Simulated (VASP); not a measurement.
# Al31GaO47 (a cell with a defect) in VASP: notebook

Al31GaO47 (a cell with a defect) is run at these levels: PBE; tasks: single point.

Everything below comes from runs of VASP 6.6.1. Logs are shortened: lines on timing, memory, paths and dates and some standing lists are left out, and cuts for length are marked.

## 1. The cell of the first run

The cell holds a defect, 79 atoms: a = 10.361 Å, b = 10.361 Å, c = 10.361 Å, α = 55.29°, β = 55.29°, γ = 55.29°.

## 2. Single point, PBE

INCAR

```
SYSTEM = Al31GaO47
PREC = Accurate
ENCUT = 520
EDIFF = 1E-6
ISMEAR = -1
SIGMA = 0.01
LREAL = Auto
LASPH = .TRUE.
NELM = 120
ALGO = Normal
ISIF = 2
LWAVE = .FALSE.
LCHARG = .FALSE.
GGA = PE
NELECT = 386.0
NBANDS = 239
GGA_COMPAT = .FALSE.
```

KPOINTS

```
Automatic mesh
0
Gamma
  1 1 1
  0.25 0.25 0.25
```

POSCAR

```
Al31GaO47
1.0
    4.8078835200      2.7758328500      8.7484141900
   -4.8078835200      2.7758328500      8.7484141900
    0.0000000000     -5.5516656900      8.7484141900
Al Ga O
31 1 47
Direct
    0.3216831600      0.3216553500      0.3214937300
    0.0752534600      0.0726717200      0.0735382600
    0.1727204300      0.1707077200      0.1861327600
    0.3327177800      0.3023387900      0.8545576000
    0.4288360800      0.4287749500      0.9283849800
    0.0724772100      0.0791282100      0.5742017900
    0.1763868800      0.1764062700      0.6770431500
    0.3245142800      0.8220370600      0.3250431100
    0.4255045900      0.9273585500      0.4262090400
    0.0725564800      0.5736936600      0.0744779100
    0.1752654500      0.6785065400      0.1738040200
    0.3223107900      0.8256625400      0.8237024500
    0.4242539000      0.9254677900      0.9270593900
    0.0541056300      0.5850945100      0.5676620100
    0.1654859700      0.6939137300      0.6828086600
    0.8267502300      0.3255104500      0.3217373900
    0.9245449500      0.4276096900      0.4261103900
    0.5756309400      0.0704542500      0.0772004000
    0.6801022700      0.1747732300      0.1725196400
    0.8231713800      0.3252568200      0.8231222800
    0.9313869000      0.4237157500      0.9249038400
    0.5754775500      0.0700343900      0.5752551800
    0.6790412700      0.1745154100      0.6758311400
    0.8207795800      0.8247704300      0.3234714400
    0.9242866500      0.9293452000      0.4236290300
    0.5796958000      0.5780517900      0.0618611500
    0.6776815700      0.6761498700      0.1752340800
    0.8212546300      0.8254678400      0.8253233600
    0.9253529800      0.9290706300      0.9259645100
    0.5728474600      0.5723161300      0.5735537100
    0.6704996300      0.6777469900      0.6752421100
    0.4445029000      0.4214767700      0.4019766800
    0.2206827700      0.0228595200      0.3809641400
    0.4725192900      0.1242260100      0.2790582500
    0.0285630800      0.3743327500      0.2221242900
    0.3734180000      0.2182178400      0.0406875000
    0.1245630200      0.2791681300      0.4714753500
    0.2756810600      0.4737968200      0.1245202100
    0.2218180100      0.0280890400      0.8752840000
    0.4696463800      0.1265965500      0.7793013200
    0.0382712500      0.3780604600      0.7168741300
    0.3761440400      0.2221619900      0.5289967300
    0.1294707700      0.2768212200      0.9707352700
    0.2188466000      0.5279133900      0.3793435800
    0.4736003200      0.6294614900      0.2721983900
    0.0282893600      0.8747117800      0.2233438700
    0.3752563700      0.7217581500      0.0270924300
    0.1303059400      0.7643719900      0.4780692400
    0.2782368600      0.9710802700      0.1267100900
    0.2234284100      0.5242028600      0.8704278400
    0.4703274500      0.6254071000      0.7779056000
    0.0218181500      0.8833883200      0.7233137500
    0.3717651600      0.7113400100      0.5326915800
    0.1245876000      0.7778612300      0.9703788000
    0.2777492500      0.9720665000      0.6248342300
    0.7212252500      0.0310660400      0.3730581800
    0.9731470700      0.1244356800      0.2787310200
    0.5309872400      0.3781121600      0.2060472900
    0.8781936800      0.2230672500      0.0246991900
    0.6301760400      0.2737042900      0.4726068400
    0.7792985700      0.4716402100      0.1228231800
    0.7193527700      0.0286944800      0.8766540000
    0.9722770700      0.1280485600      0.7777900200
    0.5219866400      0.3734579300      0.7222911100
    0.8748174100      0.2229682400      0.5282294000
    0.6263069900      0.2777552500      0.9696598900
    0.7770192900      0.4719549500      0.6249639800
    0.7211064700      0.5276223100      0.3746655200
    0.9711792200      0.6257802600      0.2784489100
    0.5275304900      0.8730101900      0.2247264600
    0.8759894000      0.7213811500      0.0256130000
    0.6218003700      0.7776015300      0.4721234200
    0.7783470300      0.9722019500      0.1245822300
    0.7276200300      0.5295351000      0.8677662000
    0.9854611800      0.6196079600      0.7712567800
    0.5267039500      0.8753403600      0.7220169000
    0.8655558000      0.7289291700      0.5261298000
    0.6260380200      0.7781624500      0.9691447500
    0.7793477700      0.9700791700      0.6252225600
```

Potentials or basis: VASP PAW PBE potentials, release 64 (Al, Ga_d, O).

The run is started by

```sh
$ cat potpaw_PBE.64/Al/POTCAR potpaw_PBE.64/Ga_d/POTCAR potpaw_PBE.64/O/POTCAR > POTCAR
$ mpirun -np 1 vasp_std > vasp.out
```

OUTCAR:

```text
SYSTEM = Al31GaO47
   PREC = Accurate
   ENCUT = 520
   EDIFF = 1E-6
   ISMEAR = -1
   LREAL = Auto
   LASPH = .TRUE.
   NELM = 120
   ISIF = 2
   GGA = PE
   NELECT = 386.0

 ion  position               nearest neighbor table
   1  0.322  0.322  0.321-  37 1.85  34 1.85  38 1.86  58 2.04  42 2.05  44 2.05  32 2.66   7 2.84
                            11 2.85  19 2.86   5 3.19   9 3.21  17 3.23
   2  0.075  0.073  0.074-  39 1.86  46 1.87  59 1.87  49 1.99  57 2.00  43 2.01   3 2.70  13 2.79
                            25 2.80  21 2.81  11 3.23  19 3.23   7 3.24
   3  0.173  0.171  0.186-  33 1.85  35 1.87  36 1.89  57 1.94  49 1.99  43 2.04   4 2.68   2 2.70
                            16 2.77   8 2.79   6 3.19  10 3.28  18 3.29
   4  0.333  0.302  0.855-  36 1.80  43 1.83  40 1.83  64 1.92  50 1.96   5 2.61   3 2.68  23 2.81
                            15 3.15  13 3.16  18 3.29  21 3.32
   5  0.429  0.429  0.928-  51 1.84  66 1.85  38 1.85  36 2.05  64 2.06  50 2.06   4 2.61  30 2.83
                            10 2.84  18 2.86   1 3.19  20 3.21  12 3.23
   6  0.072  0.079  0.574-  65 1.86  52 1.87  33 1.87  37 1.96  63 1.98  55 1.99   7 2.66  17 2.79
                            29 2.82   9 2.83  15 3.14   3 3.19  23 3.23
   7  0.176  0.176  0.677-  39 1.87  41 1.87  42 1.88  63 1.98  55 2.00  37 2.01   6 2.66  12 2.81
                            20 2.83   1 2.84   2 3.24  22 3.25  14 3.30
   8  0.325  0.822  0.325-  45 1.85  49 1.87  48 1.89  53 1.98  70 1.98  33 1.98   9 2.69   3 2.79
                            27 2.83  15 2.85  13 3.26  25 3.27
   9  0.426  0.927  0.426-  72 1.85  34 1.86  55 1.87  33 1.98  70 1.99  53 2.11   8 2.69  18 2.79
                             6 2.83  30 2.84   1 3.21  24 3.23  12 3.25
  10  0.073  0.574  0.074-  71 1.87  35 1.87  50 1.93  38 1.98  54 1.99  69 2.00  11 2.68  17 2.81
                            29 2.84   5 2.84  15 3.18  27 3.23   3 3.28
  11  0.175  0.679  0.174-  46 1.87  47 1.87  44 1.92  54 1.99  38 1.99  69 1.99  10 2.68  12 2.80
                            24 2.84   1 2.85  14 3.20   2 3.23  26 3.30
  12  0.322  0.826  0.824-  55 1.87  54 1.87  51 1.88  39 1.98  76 1.99  47 1.99  13 2.67  31 2.79
                            11 2.80   7 2.81   5 3.23  29 3.24   9 3.25
  13  0.424  0.925  0.927-  49 1.88  78 1.88  40 1.89  39 1.98  47 1.98  76 1.99  12 2.67  26 2.78
                             2 2.79  22 2.82   4 3.16  28 3.25   8 3.26
  14  0.054  0.585  0.568-  77 1.77  41 1.83  44 1.86  48 1.95  75 1.99  25 2.74  21 2.85  15 2.93
                            32 3.13  31 3.13  11 3.20   7 3.30
  15  0.165  0.694  0.683-  52 1.77  53 1.83  50 1.86  75 1.95  48 1.99  28 2.74   8 2.85  14 2.93
                             6 3.14   4 3.15  10 3.18  30 3.29
  16  0.827  0.326  0.322-  57 1.88  61 1.88  60 1.88  35 1.96  68 1.97  65 1.99  17 2.66   3 2.77
                            27 2.81  23 2.84  21 3.25  25 3.25
  17  0.925  0.428  0.426-  67 1.87  69 1.87  37 1.88  65 1.99  68 1.99  35 2.00  16 2.66   6 2.79
                            30 2.81  10 2.81   1 3.23  24 3.24  20 3.24
  18  0.576  0.070  0.077-  36 1.86  62 1.87  70 1.87  73 1.96  34 1.98  66 2.01  19 2.66   9 2.79
                            29 2.80   5 2.86  27 3.23  23 3.28   3 3.29   4 3.29
  19  0.680  0.175  0.173-  58 1.86  56 1.87  59 1.88  73 1.97  66 1.99  34 2.01  18 2.66  20 2.80
                            24 2.80   1 2.86   2 3.23  22 3.29  26 3.29
  20  0.823  0.325  0.823-  63 1.86  66 1.86  67 1.87  74 1.97  59 1.99  41 2.09  21 2.70  19 2.80
                             7 2.83  31 2.83   5 3.21  29 3.23  17 3.24
  21  0.931  0.424  0.925-  43 1.87  61 1.88  75 1.89  59 1.98  41 1.99  74 2.01  20 2.70   2 2.81
                            26 2.81  14 2.85  16 3.25  28 3.28   4 3.32
  22  0.575  0.070  0.575-  76 1.85  56 1.87  42 1.88  79 1.99  60 2.01  40 2.01  23 2.70  25 2.79
                            13 2.82  32 2.83  31 3.22   7 3.25  19 3.29
[... 35 lines left out ...]
   TEBEG  =    0.0;   TEEND  =   0.0 temperature during run
   PSTRESS=    0.0 pullay stress
   NELECT =     386.0000    total number of electrons
   NUPDOWN=      -1.0000    fix difference up-down
   EMIN   =  10.00;   EMAX   =-10.00  energy-range for DOS
   EFERMI =   0.00;   METHOD = LEGACY
   ISMEAR =    -1;   SIGMA  =   0.01  broadening in eV -4-tet -1-fermi 0-gaus
   EFERMI_NEDOS =   21; number of points for ismear=-14 and -15
   IALGO  =     38    algorithm
   IMIX   =      4    mixing-type and parameters
     AMIX     =   0.40;   BMIX     =  1.00
     AMIX_MAG =   1.60;   BMIX_MAG =  1.00
  volume/ion in A,a.u.               =       8.87        59.84
  Fermi-wavevector in a.u.,A,eV,Ry     =   1.342130  2.536258 24.508358  1.801314
  Thomas-Fermi vector in A             =   2.470309
   LORBIT       =      0    0 simple, 1 ext, 2 COOP (PROOUT), +10 PAW based schemes
   GGA     = PE    functional components
   LHFCALC =     F    Hartree Fock is set to
   AEXX    =    0.0000 exact exchange contribution
   IVDW    =     0    specifies the selected vdW correction
   LEPSILON=     F    determine dielectric tensor
   LRPA    =     F    only Hartree local field effects (RPA)
 non-spin polarized calculation
  energy-cutoff  :      520.00
  volume of cell :      700.53
 maximum number of plane-waves:     18804
 NGX is ok and might be reduce to    80
   NGX = 39   NGY = 39   NGZ = 39

 number of electron     386.0000021 magnetization

 Free energy of the ion-electron system (eV)
  ---------------------------------------------------
  ext. energy  EPLUGINS =         0.00000000
  ---------------------------------------------------
  free energy    TOTEN  =      -600.06858310 eV

  energy without entropy =     -600.06858310  energy(sigma->0) =     -600.06858310

 E-fermi :   5.9653     XC(G=0): -11.4664

 val. band max:        5.6701711419   @ k =   0.2500   0.2500   0.2500
 cond. band min:       9.1473339618   @ k =   0.2500   0.2500   0.2500
 fundamental gap:      3.4771628199
 Fermi energy:         5.9652906344

 k-point     1 :       0.2500    0.2500    0.2500
  band No.  band energies     occupation
      1     -13.2160      2.00000
      2     -12.7374      2.00000
      3     -12.4008      2.00000
      4     -12.3415      2.00000
      5     -12.2825      2.00000
      6     -12.2362      2.00000
[... 197 lines left out ...]
    204      14.7438      0.00000
    205      14.8047      0.00000
 [bands above 205 left out]

------------------------ aborting loop because EDIFF is reached ----------------------------------------

  FORCE on cell =-STRESS in cart. coord.  units (eV):
  Direction    XX          YY          ZZ          XY          YZ          ZX
  --------------------------------------------------------------------------------------
  -------------------------------------------------------------------------------------
  Total      -13.0088931    -14.1619804    -19.3984627     -0.9570621     -2.6341429      0.4832790
  in kB      -29.7524745    -32.3896860    -44.3659782     -2.1888846     -6.0245148      1.1053013
  external PRESSURE =     -35.5027129 kB  Pullay stress =       0.0000000 kB

 VOLUME and BASIS-vectors are now :
 -----------------------------------------------------------------------------
  energy-cutoff  :      520.00
  volume of cell :      700.53
      direct lattice vectors                 reciprocal lattice vectors
     4.807883520  2.775832850  8.748414190     0.103995864  0.060042040  0.038102144
    -4.807883520  2.775832850  8.748414190    -0.103995864  0.060042040  0.038102144
     0.000000000 -5.551665690  8.748414190     0.000000000 -0.120084080  0.038102144

 POSITION                                       TOTAL-FORCE (eV/Angst)
 -----------------------------------------------------------------------------------
      0.00013      0.00097      8.44075         0.008446      0.005411      0.006960
      0.01241      0.00236      1.93745        -0.003223      0.001910      0.001418
      0.00968     -0.08005      4.63282        -0.000640      0.006474      0.000496
      0.14606     -2.98141     13.03176        -0.006239      0.014576     -0.020301
      0.00029     -2.77350     15.62463         0.009744     -0.002109     -0.001575
     -0.03198     -2.76695      6.34966        -0.000790     -0.002623     -0.007866
[... 71 lines left out ...]
     -0.73140     -1.48254     20.76301         0.010821     -0.017681      0.002583
     -0.91701      1.38509     20.77442        -0.017062     -0.000479      0.001998
 -----------------------------------------------------------------------------------
    total drift:                               -0.021198      0.001166      0.006392

  FREE ENERGIE OF THE ION-ELECTRON SYSTEM (eV)
  ---------------------------------------------------
  free  energy   TOTEN  =      -600.0685830970 eV

  energy  without entropy=     -600.0685830970  energy(sigma->0) =     -600.06858310
```

Run time: 15 min. Hardware: 1 thread of Oxide Virtual Turin-like, shared host; peak memory 0.97 GiB.

What came out:

```
Free energy   : -600.0686 eV
Largest force : 0.068 eV/Å
```

Forces in eV/Å, atoms in the order of the input:
```
Al   0.008  0.005  0.007
Al  -0.003  0.002  0.001
Al  -0.001  0.006  0.000
Al  -0.006  0.015 -0.020
Al   0.010 -0.002 -0.002
Al  -0.001 -0.003 -0.008
Al  -0.005 -0.004  0.011
Al   0.006  0.001 -0.009
Al   0.000  0.004  0.000
Al  -0.004 -0.003 -0.006
Al  -0.004  0.004  0.006
Al   0.004 -0.002  0.004
Al   0.004 -0.001  0.003
Al   0.007  0.006  0.016
Al   0.006 -0.010 -0.020
Al  -0.002 -0.003 -0.009
Al  -0.001  0.000 -0.002
Al  -0.004  0.002 -0.001
Al  -0.007  0.000  0.004
Al   0.001 -0.005  0.001
Al   0.000  0.002  0.004
Al   0.004  0.003  0.010
Al   0.001  0.005 -0.010
Al  -0.001  0.000  0.002
Al  -0.004 -0.007  0.003
Al   0.000 -0.014  0.001
Al  -0.002 -0.004 -0.005
Al   0.000  0.005 -0.005
Al  -0.001 -0.001  0.000
Al   0.000  0.003 -0.009
Al   0.000  0.003  0.007
Ga  -0.023 -0.031  0.052
O    0.021 -0.005  0.003
O    0.010  0.009  0.002
O   -0.011 -0.014  0.004
O   -0.005  0.010  0.008
O    0.008 -0.017  0.001
O   -0.010 -0.004 -0.001
O    0.023  0.000 -0.002
O    0.014  0.023 -0.007
O   -0.006 -0.019 -0.008
O   -0.011 -0.013 -0.037
O    0.002 -0.022 -0.005
O   -0.027 -0.008 -0.035
O   -0.022  0.056  0.031
O   -0.009 -0.017 -0.002
O   -0.011  0.014 -0.006
O    0.009 -0.016 -0.001
O   -0.020  0.000  0.000
O   -0.001  0.001  0.011
O    0.006  0.015 -0.002
O   -0.017 -0.014  0.012
O   -0.006  0.017  0.008
O    0.011 -0.017 -0.004
O   -0.015  0.006 -0.003
O    0.019  0.001 -0.005
O    0.011  0.022  0.001
O    0.009  0.009 -0.034
O   -0.007  0.014  0.000
O    0.052 -0.028  0.035
O   -0.018  0.002  0.002
O    0.018 -0.001  0.004
O    0.011  0.019  0.001
O   -0.014 -0.009  0.011
O   -0.007  0.021  0.004
O    0.016 -0.013 -0.003
O   -0.017 -0.001 -0.001
O    0.024  0.000  0.003
O    0.010  0.021  0.002
O   -0.009 -0.015  0.002
O   -0.008  0.017  0.003
O    0.011 -0.018 -0.004
O   -0.017  0.000 -0.002
O    0.023  0.003 -0.002
O    0.011  0.017  0.005
O   -0.009 -0.022 -0.005
O   -0.018  0.016 -0.012
O    0.011 -0.018  0.003
O   -0.017  0.000  0.002
```

Caveat: the k points lie up to 0.79 Å⁻¹ apart; the cell carries a net charge on a neutralising background, which shifts energy and pressure; the cell is charged against a uniform background, so pressure and absolute levels hang on convention.

[end of part 1 of 2]
